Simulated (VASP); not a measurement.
# Mo (Pm-3m) in VASP: a series of runs, part 2 of 2

VASP 6.6.1. The steps go on from the part before.

## 3. Single point, PBE (volume scaled by 0.9405)

The input, INCAR:

```
SYSTEM = Mo
ALGO     = Normal         ! electronic algorithm
EDIFF    = 1E-6           ! SCF threshold, eV
ENCUT    = 520            ! plane-wave cutoff, eV
GGA      = PE             ! functional
ISIF     = 2              ! what is computed and relaxed
ISMEAR   = -1             ! smearing method
LASPH    = .True.         ! aspherical terms in the spheres
LCHARG   = .True.         ! write CHGCAR
LELF     = .True.         ! ELF
LREAL    = .False.        ! projectors in reciprocal space
LVHAR    = .True.       
LWAVE    = .False.        ! write WAVECAR
NBANDS   = 13             ! bands
NELM     = 60             ! most SCF steps
PREC     = Accurate       ! precision mode
SIGMA    = 0.03           ! smearing width, eV
```

The input, KPOINTS:

```
k-points
0
Gamma
  12 12 12
  0 0 0
```

The input, POSCAR:

```
Mo
1.0
    2.5521548793      0.0000000000      0.0000000000
    0.0000000000      2.5521548793      0.0000000000
    0.0000000000      0.0000000000      2.5521548793
Mo
1
Direct
    0.0000000000      0.0000000000      0.0000000000
```

Potentials or basis: VASP PAW PBE potentials, release 64 (Mo_sv).

Started as:

```bash
$ cat potpaw_PBE.64/Mo_sv/POTCAR > POTCAR
$ mpirun -np 1 vasp_std > vasp.out
```

OUTCAR:

```text
SYSTEM = Mo
   EDIFF = 1E-6
   ENCUT = 520
   GGA = PE
   ISIF = 2
   ISMEAR = -1
   LASPH = .True.
   LREAL = .False.
   NELM = 60
   PREC = Accurate

 ion  position               nearest neighbor table
   1  0.000  0.000  0.000-

  LATTYP: Found a simple cubic cell.
 ALAT       =     2.5521548793

  Lattice vectors:

 A1 = (   2.5521548793,   0.0000000000,   0.0000000000)
 A2 = (   0.0000000000,   2.5521548793,   0.0000000000)
 A3 = (   0.0000000000,   0.0000000000,   2.5521548793)

Analysis of symmetry for initial positions (statically):
=====================================================================
 Subroutine PRICEL returns:
 Original cell was already a primitive cell.

 Routine SETGRP: Setting up the symmetry group for a
 simple cubic supercell.

 Subroutine GETGRP returns: Found 48 space group operations
 (whereof 48 operations were pure point group operations)
 out of a pool of 48 trial point group operations.

The static configuration has the point symmetry O_h .

Analysis of symmetry for dynamics (positions and initial velocities):
=====================================================================
 Subroutine PRICEL returns:
 Original cell was already a primitive cell.

 Routine SETGRP: Setting up the symmetry group for a
 simple cubic supercell.

 Subroutine GETGRP returns: Found 48 space group operations
 (whereof 48 operations were pure point group operations)
 out of a pool of 48 trial point group operations.

The dynamic configuration has the point symmetry O_h .

 Subroutine INISYM returns: Found 48 space group operations
 (whereof 48 operations are pure point group operations),
 and found     1 'primitive' translations

----------------------------------------------------------------------------------------

                                     Primitive cell

[... 108 lines left out ...]
     AMIX_MAG =   1.60;   BMIX_MAG =  1.00
  volume/ion in A,a.u.               =      16.62       112.18
  Fermi-wavevector in a.u.,A,eV,Ry     =   1.546004  2.921523 32.519651  2.390127
  Thomas-Fermi vector in A             =   2.651302
   LORBIT       =      0    0 simple, 1 ext, 2 COOP (PROOUT), +10 PAW based schemes
   GGA     = PE    functional components
   LHFCALC =     F    Hartree Fock is set to
   AEXX    =    0.0000 exact exchange contribution
   IVDW    =     0    specifies the selected vdW correction
   LEPSILON=     F    determine dielectric tensor
   LRPA    =     F    only Hartree local field effects (RPA)
 non-spin polarized calculation
  energy-cutoff  :      520.00
  volume of cell :       16.62
 maximum number of plane-waves:       468
 NGX is ok and might be reduce to    20
   NGX =  9   NGY =  9   NGZ =  9

 number of electron      13.9999998 magnetization

 Free energy of the ion-electron system (eV)
  ---------------------------------------------------
  ext. energy  EPLUGINS =         0.00000000
  ---------------------------------------------------
  free energy    TOTEN  =        -9.74448445 eV

  energy without entropy =       -9.74069991  energy(sigma->0) =       -9.74259218

 E-fermi :  11.4338     XC(G=0): -12.9007

 val. band max:       11.4040619342   @ k =   0.5000   0.2500   0.0000
 cond. band min:      11.4439298830   @ k =   0.4167   0.0000   0.0000
 fundamental gap:      0.0398679488
 Fermi energy:        11.4338115912

 k-point     1 :       0.0000    0.0000    0.0000
  band No.  band energies     occupation
      1     -49.6327      2.00000
      2     -22.7706      2.00000
      3     -22.7706      2.00000
      4     -22.7706      2.00000
      5       4.8563      2.00000
      6       7.0473      2.00000
      7       7.0473      2.00000
      8      15.6432      0.00000
      9      15.6432      0.00000
     10      15.6432      0.00000
     11      27.4786      0.00000
     12      27.4786      0.00000
     13      27.4786      0.00000
[... 354 lines left out ...]
  band No.  band energies     occupation
      1     -49.2318      2.00000
      2     -24.2077      2.00000
      3     -23.8754      2.00000
      4     -22.5044      2.00000
      5       6.7929      2.00000
      6       8.7331      2.00000
      7      12.8468      0.00000
      8      13.4692      0.00000
      9      13.4825      0.00000
     10      15.6774      0.00000
     11      20.8862      0.00000
     12      26.7358      0.00000
     13      28.8295      0.00000

 [... further k-points ...]
[... 5 lines left out ...]
  --------------------------------------------------------------------------------------
  -------------------------------------------------------------------------------------
  Total        1.4491280      1.4491280      1.4491280      0.0000000     -0.0000000      0.0000000
  in kB      139.6677909    139.6677909    139.6677909      0.0000000     -0.0000000      0.0000000
  external PRESSURE =     139.6677909 kB  Pullay stress =       0.0000000 kB

 VOLUME and BASIS-vectors are now :
 -----------------------------------------------------------------------------
  energy-cutoff  :      520.00
  volume of cell :       16.62
      direct lattice vectors                 reciprocal lattice vectors
     2.552154879  0.000000000  0.000000000     0.391825750  0.000000000  0.000000000
     0.000000000  2.552154879  0.000000000     0.000000000  0.391825750  0.000000000
     0.000000000  0.000000000  2.552154879     0.000000000  0.000000000  0.391825750

 POSITION                                       TOTAL-FORCE (eV/Angst)
 -----------------------------------------------------------------------------------
      0.00000      0.00000      0.00000         0.000000      0.000000      0.000000
 -----------------------------------------------------------------------------------
    total drift:                                0.000000      0.000000      0.000000

  FREE ENERGIE OF THE ION-ELECTRON SYSTEM (eV)
  ---------------------------------------------------
  free  energy   TOTEN  =        -9.7444844456 eV

  energy  without entropy=       -9.7406999110  energy(sigma->0) =       -9.74259218
```

stdout:

```text
POSCAR found type information on POSCAR Mo
 POSCAR found :  1 types and       1 ions
 scaLAPACK will be used
 LDA part: xc-table for (Slater+PW92), standard interpolation
 POSCAR, INCAR and KPOINTS ok, starting setup
 FFT: planning ... GRIDC
 FFT: planning ... GRID_SOFT
 FFT: planning ... GRID
 WAVECAR not read
 entering main loop
```

Run time: 16 s. Hardware: 1 thread of Intel Xeon 8259CL, shared host; peak memory 0.13 GiB.

Results:

- Free energy: -9.7445 eV
- Pressure: 14.0 GPa
- Band gap on the k mesh: zero (band 7 reaches 12.95 eV, above the bottom of band 8 at 10.59 eV)

Caveat: the cell differs from its parent crystal (volume scaled by 0.9405).

## 4. Single point, PBE

This run uses another cell than the first one, of 17.68 Å³/atom, 0.877 times its volume.

The input, INCAR:

```
PREC = Accurate ; ENCUT = 520
EDIFF = 1E-7 ; ISMEAR = -1
SIGMA = 0.03 ; LREAL = F
LASPH = T ; NELM = 60
ALGO = Normal ; ISIF = 2
LWAVE = F ; LCHARG = F
GGA = PE ; NBANDS = 13
```

The input, KPOINTS:

```
regular mesh
0
Gamma
  12 12 12
```

The input, POSCAR:

```
Mo
1.0
    2.6048782309      0.0000000000      0.0000000000
    0.0000000000      2.6048782309      0.0000000000
    0.0000000000      0.0000000000      2.6048782309
Mo
1
Direct
    0.0000000000      0.0000000000      0.0000000000
```

Started as:

```bash
$ cat potpaw_PBE.64/Mo_sv/POTCAR > POTCAR
$ mpirun -np 1 vasp_std > vasp.out
```

It took 17 s on 1 thread of Intel Xeon 8259CL, shared host; peak memory 0.14 GiB.

It converged, with:

```
Free energy            : -9.7901 eV
Pressure               : 0.4 GPa
Band gap on the k mesh : zero (band 7 reaches 11.95 eV, above the bottom of band 8 at 9.81 eV)
```

Levels at points of the mesh, in eV from the Fermi level:
| k point | band 5 | band 6 | band 7 | band 8 | band 9 | band 10 |
| --- | --- | --- | --- | --- | --- | --- |
| (0.00, 0.00, 0.00) | -6.39 | -4.07 | -4.07 | 3.86 | 3.86 | 3.86 |
| (0.50, 0.00, 0.00) | -3.40 | -3.19 | 0.16 | 0.69 | 0.69 | 4.18 |
| (0.50, 0.50, 0.00) | -5.19 | -2.18 | 1.34 | 1.34 | 5.81 | 5.81 |
| (0.50, 0.50, 0.50) | -3.63 | -3.63 | -3.63 | 6.28 | 6.28 | 7.82 |

## 5. Single point, PBE (volume scaled by 0.98)

The input, INCAR:

```
ALGO = Normal ; EDIFF = 1E-6
ENCUT = 520 ; GGA = PE
ISIF = 2 ; ISMEAR = -1
LASPH = True ; LCHARG = False
LREAL = False ; LWAVE = False
NBANDS = 13 ; NELM = 80
PREC = Accurate ; SIGMA = 0.03
```

The input, KPOINTS:

```
k-points
0
Gamma
  12 12 12
```

The input, POSCAR:

```
Mo
1.0
    2.5873952999      0.0000000000      0.0000000000
    0.0000000000      2.5873952999      0.0000000000
    0.0000000000      0.0000000000      2.5873952999
Mo
1
Direct
    0.0000000000      0.0000000000      0.0000000000
```

Started as:

```bash
$ cat potpaw_PBE.64/Mo_sv/POTCAR > POTCAR
$ mpirun -np 1 vasp_std > vasp.out
```

It took 16 s on 1 thread of Intel Xeon 8259CL, shared host; peak memory 0.13 GiB.

The run converged. Its results:

| Quantity | Value |
| --- | --- |
| Free energy | -9.7846 eV |
| Pressure | 4.6 GPa |
| Band gap on the k mesh | zero (band 7 reaches 12.28 eV, above the bottom of band 8 at 10.06 eV) |

Levels at points of the mesh, in eV from the Fermi level:
```
           k point  band 5  band 6  band 7  band 8  band 9  band 10
(0.00, 0.00, 0.00)   -6.45   -4.17   -4.17    3.97    3.97     3.97
(0.50, 0.00, 0.00)   -3.43   -3.26    0.18    0.71    0.71     4.31
(0.50, 0.50, 0.00)   -5.34   -2.21    1.37    1.37    5.93     5.93
(0.50, 0.50, 0.50)   -3.73   -3.73   -3.73    6.47    6.47     7.78
```

Caveat: the cell differs from its parent crystal (volume scaled by 0.98).

## 6. Single point, PBE (volume scaled by 1.02)

The input, INCAR:

```
SYSTEM = Mo
ALGO = Normal
EDIFF = 1E-6
ENCUT = 520
GGA = PE
ISIF = 2
ISMEAR = -1
LASPH = .TRUE.
LCHARG = .FALSE.
LREAL = .FALSE.
LWAVE = .FALSE.
NBANDS = 13
NELM = 80
PREC = Accurate
SIGMA = 0.03
```

The input, KPOINTS:

```
k-points
0
G
  12 12 12
  0 0 0
```

The input, POSCAR:

```
Mo
1.0
    2.6221295829      0.0000000000      0.0000000000
    0.0000000000      2.6221295829      0.0000000000
    0.0000000000      0.0000000000      2.6221295829
Mo
1
Direct
    0.0000000000      0.0000000000      0.0000000000
```

Potentials or basis: VASP PAW PBE potentials, release 64 (Mo_sv).

Started as:

```bash
$ cat potpaw_PBE.64/Mo_sv/POTCAR > POTCAR
$ mpirun -np 1 vasp_std > vasp.out
```

Wall time 16 s (1 thread of Intel Xeon 8259CL, shared host); peak memory 0.13 GiB.

It converged, with:

```yaml
Free_energy: -9.7871 eV
Pressure: -3.3 GPa
Band_gap_on_the_k_mesh: zero (band 7 reaches 11.64 eV, above the bottom of band 8 at 9.56 eV)
```

Levels at points of the mesh, in eV from the Fermi level:
| k point | band 3 | band 4 | band 5 | band 6 | band 7 | band 8 | band 9 | band 10 | band 11 | band 12 |
| --- | --- | --- | --- | --- | --- | --- | --- | --- | --- | --- |
| (0.00, 0.00, 0.00) | -34.38 | -34.38 | -6.33 | -3.97 | -3.97 | 3.75 | 3.75 | 3.75 | 15.33 | 15.33 |
| (0.50, 0.00, 0.00) | -34.25 | -34.25 | -3.37 | -3.11 | 0.14 | 0.68 | 0.68 | 4.06 | 8.88 | 14.30 |
| (0.50, 0.50, 0.00) | -35.55 | -34.13 | -5.05 | -2.15 | 1.30 | 1.30 | 5.69 | 5.69 | 5.89 | 13.98 |
| (0.50, 0.50, 0.50) | -35.37 | -35.37 | -3.52 | -3.52 | -3.52 | 6.10 | 6.10 | 7.85 | 12.48 | 12.48 |

Caveat: the cell differs from its parent crystal (volume scaled by 1.02).

## 7. The runs side by side

| task | cell | cutoff (eV) | gap on the mesh (eV) | pressure (GPa) |
| --- | --- | --- | --- | --- |
| relaxation of cell and atoms | relaxed from a = 2.722 Å, 1 atom | 600 | none | 0.0 |
| single point | a = 2.552 Å, 1 atom | 520 | none | 14.0 |
| single point | a = 2.605 Å, 1 atom | 520 | none | 0.4 |
| single point | a = 2.587 Å, 1 atom | 520 | none | 4.6 |
| single point | a = 2.622 Å, 1 atom | 520 | none | -3.3 |

Alike in all rows: level PBE; potentials or basis VASP PAW PBE potentials, release 64 (Mo_sv); no spin polarisation; k mesh 12 × 12 × 12; smearing fermi-dirac 0.03 eV.

Absolute energies hang on the potentials; compare differences alone.
